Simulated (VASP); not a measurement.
Wanted: the native input for a VASP 6.6.1 run.

| Quantity | Value |
| --- | --- |
| Task | single point |
| Functional | PBEsol |
| Potentials or basis | VASP PAW PBE potentials, release 64 (Hf_pv) |
| Cutoff | 500 eV |
| k mesh | 18 × 18 × 18 |
| Occupations | gaussian, width 0.05 eV |
| Spin | no spin polarisation |
| Dipole correction | no |
| Further INCAR settings | ALGO = Normal; EDIFF = 1e-06; NBANDS = 11 |

The structure of Hf lies in POSCAR:

```
Hf
1.0
   -1.7452668798      1.7452668798      1.7452668798
    1.7452668798     -1.7452668798      1.7452668798
    1.7452668798      1.7452668798     -1.7452668798
Hf
1
Direct
    0.0000000000      0.0000000000      0.0000000000
```

This isn't the form of Hf at room conditions, which is hcp.

One way to write it, as run:

INCAR

```
SYSTEM = Hf
PREC = Accurate
ENCUT = 500
EDIFF = 1E-6
ISMEAR = 0
SIGMA = 0.05
LREAL = .FALSE.
LASPH = .TRUE.
NELM = 120
ALGO = Normal
ISIF = 2
LWAVE = .FALSE.
LCHARG = .TRUE.
GGA = PS
LELF = .TRUE.
LVHAR = .TRUE.
NBANDS = 11
GGA_COMPAT = .FALSE.
```

KPOINTS

```
regular mesh
0
G
  18 18 18
  0 0 0
```

Potentials or basis: VASP PAW PBE potentials, release 64 (Hf_pv).

Command:

```console
$ cat potpaw_PBE.64/Hf_pv/POTCAR > POTCAR
$ mpirun -np 1 vasp_std > vasp.out
```

Results of the run:

| Quantity | Value |
| --- | --- |
| Pressure | -0.3 GPa |
| Band gap on the k mesh | zero (bands 5 and 6 overlap by 2.24 eV) |

Caveat: the PAW data sets were made with another functional, which shifts forces and pressure a little; spin-orbit coupling is left out, which moves the levels of the heavy elements.

Run time: 23 s on 1 thread of Intel(R) Xeon(R) Processor (Emerald Rapids), on a shared host, peak memory 0.17 GiB.
